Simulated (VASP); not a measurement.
# Zn2GeN2: relaxation of cell and atoms with PBE

Crystal: Zn2GeN2.

```
CELL_PARAMETERS angstrom
3.34872 0.00000 0.00000
-1.67436 2.90008 0.00000
0.00000 0.00000 5.76578
ATOMIC_POSITIONS crystal
Zn 0.66667 0.33333 0.37215
Zn 0.33333 0.66667 0.62785
Ge 0.00000 0.00000 0.00000
N 0.66667 0.33333 0.72296
N 0.33333 0.66667 0.27704
```

The cell was generated, and may not be a known phase.

```
Program                : VASP 6.6.1
Task                   : relaxation of cell and atoms
Functional             : PBE
Potentials or basis    : VASP PAW PBE potentials, release 64 (Zn, Ge_d, N)
Cutoff                 : 600 eV
k mesh                 : 6 × 6 × 4
Occupations            : gaussian, width 0.1 eV
Spin                   : no spin polarisation
Dipole correction      : no
Further INCAR settings : ALGO = Normal; EDIFF = 1e-07; IBRION = 2; EDIFFG = -0.04; NSW = 90; ISIF = 3
```

- Relaxed volume: 12.66 Å³/atom
- Relaxed cell: a = 3.475 Å, b = 3.475 Å, c = 6.056 Å, α = 90.00°, β = 90.00°, γ = 120.00°
- Space group after relaxing (to 0.1 Å): P-3m1 (No. 164)
- Energy gained by relaxing: 143.0 meV/atom
- Ionic steps: 8
- Pressure after relaxing: 0.0 GPa
- Largest force after relaxing: 0.032 eV/Å
- Band gap on the k mesh: 0.40 eV (least direct gap 0.65 eV)

Forces in eV/Å, atoms in the order of the input:
```
Zn   0.000  0.000 -0.010
Zn   0.000  0.000  0.010
Ge   0.000  0.000  0.000
N    0.000  0.000 -0.032
N    0.000  0.000  0.032
```

Stress tensor (GPa, compression positive):
```
-0.12  0.00  0.00
 0.00 -0.12  0.00
 0.00  0.00  0.18
```

The path:
```csv
step,energy change (eV),largest force (eV/Å),pressure (GPa),volume (Å³)
1,0.0000,1.9047,22.91,55.99
2,-0.4450,0.3701,-10.48,70.00
3,-0.6548,0.6404,-1.54,64.12
4,-0.6548,0.6532,-1.20,63.95
5,-0.6902,0.4226,-0.11,63.31
6,-0.7083,0.1033,1.78,62.42
7,-0.7142,0.0468,-0.56,63.60
8,-0.7148,0.0322,-0.02,63.32
```

Final structure:
```cif
data_structure
_symmetry_space_group_name_H-M 'P 1'
_symmetry_Int_Tables_number 1
_cell_length_a 3.4745
_cell_length_b 3.4745
_cell_length_c 6.0565
_cell_angle_alpha 90.000
_cell_angle_beta 90.000
_cell_angle_gamma 120.000
_cell_volume 63.32
loop_
_atom_site_label
_atom_site_type_symbol
_atom_site_fract_x
_atom_site_fract_y
_atom_site_fract_z
_atom_site_occupancy
Zn1 Zn 0.66667 0.33333 0.34773 1
Zn2 Zn 0.33333 0.66667 0.65227 1
Ge1 Ge 0.00000 0.00000 0.00000 1
N1 N 0.66667 0.33333 0.73187 1
N2 N 0.33333 0.66667 0.26813 1
```

Levels at points of the mesh, in eV from the valence-band top:
```csv
k point,band 22,band 23,band 24,band 25,band 26,band 27
"(0.00, 0.00, 0.00)",-1.06,-0.68,-0.68,0.95,3.87,4.10
"(0.50, 0.00, 0.00)",-3.20,-1.64,-0.75,0.91,3.38,3.52
"(0.00, 0.00, 0.50)",-0.63,-0.63,-0.25,0.40,3.83,3.83
"(0.50, 0.00, 0.50)",-2.41,-2.32,-2.29,0.80,3.02,4.07
```

It took 7.9 min on 1 thread of Intel Xeon 8259CL, with other jobs on the host, peak memory 0.22 GiB.

A k mesh can miss the band edges.
